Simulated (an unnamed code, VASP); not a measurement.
Li2Se: VASP beside the unnamed code

POSCAR

```
Li2Se
1.0
    0.0000000000      2.9935210614      2.9935210614
    2.9935210614      0.0000000000      2.9935210614
    2.9935210614      2.9935210614      0.0000000000
Se Li
1 2
Direct
    0.0000000000      0.0000000000      0.0000000000
    0.2500000000      0.2500000000      0.2500000000
    0.7500000000      0.7500000000      0.7500000000
```

File INCAR.step1:

```
SYSTEM = Li2Se
PREC = Accurate ; ENCUT = 650
EDIFF = 1E-5 ; ISMEAR = 0
SIGMA = 0.01 ; LREAL = .False.
LASPH = .True. ; NELM = 120
ALGO = Normal ; ISIF = 2
LWAVE = .True. ; GGA = PE
NBANDS = 13 ; GGA_COMPAT = .False.
```

File INCAR.step2:

```
SYSTEM = Li2Se
PREC = Accurate ; ENCUT = 650
EDIFF = 1E-6 ; ISMEAR = 0
SIGMA = 0.01 ; LREAL = .False.
LASPH = .True. ; NELM = 120
ALGO = Normal ; ISIF = 2
LWAVE = .False. ; LCHARG = .True.
GGA = PE ; LHFCALC = .True.
AEXX = 0.05 ; HFSCREEN = 0.2078
PRECFOCK = Normal ; LELF = .True.
LVHAR = .True. ; ISTART = 1
NBANDS = 13 ; GGA_COMPAT = .False.
```

File KPOINTS:

```
Automatic mesh
0
Gamma
  4 4 4
  0 0 0
```

Input for the unnamed code:

```yaml
crystal:
  lattice:
    - [0.0, 2.9935210614, 2.9935210614]
    - [2.9935210614, 0.0, 2.9935210614]
    - [2.9935210614, 2.9935210614, 0.0]
  atoms:
    - { symbol: Se, position: [0.0, 0.0, 0.0] }
    - { symbol: Li, position: [0.25, 0.25, 0.25] }
    - { symbol: Li, position: [0.75, 0.75, 0.75] }
kpoints:
  mp_grid: { grid: [4, 4, 4] }
hamiltonian:
  xc:
    exchange: pbe
    correlation: pbe
    exx: { coeff: 0.05, omega: 0.2078 }
scf:
  occupations: { method: fixed }
  n_extra_bands: 4
output:
  forces: true
  stress: true
  eigenvalues: true
```

Alike in both runs: task single point; functional PBE-based screened hybrid with a share of 0.05 of exact exchange and HFSCREEN = 0.2078; k mesh 4 × 4 × 4; no spin polarisation.

```csv
,VASP,unnamed code
version,VASP 6.6.1,unnamed code
potentials or method,"VASP PAW PBE potentials, release 64 (Se, Li_sv)",plane waves
plane-wave cutoff (eV),650,420
occupations,"gaussian, width 0.01 eV",fixed
valence electrons in the cell,12,22
```

```tsv
	VASP	unnamed code	unnamed code less VASP
gap on the k mesh at the Fermi level (eV)	3.13	3.14	+0.004
pressure (GPa)	0.1	0.3	+0.13
```

VASP's potentials were made for PBE, not for PBE-based screened hybrid. VASP's potentials hold 12 valence electrons a cell and the unnamed code's 22, so a difference there can come from the potentials and not from the codes. The unnamed code's warnings: stress exchange threshold loose, stress scf threshold loose.

The k mesh is coarse, so the values compare programs but aren't converged.

Cost of the runs:

- unnamed code: 7.9 s of wall time on 4 threads of an Arm Neoverse N1, started by `dft run input.yaml --threads 4 --pin off --max-ram 3686MiB --backend cpu --events-out ev --progress --plain --runs-dir out`.

Each run was timed once on a host shared with other jobs, which can slow it. A time includes anything else that the run computed. The unnamed code was a development build.
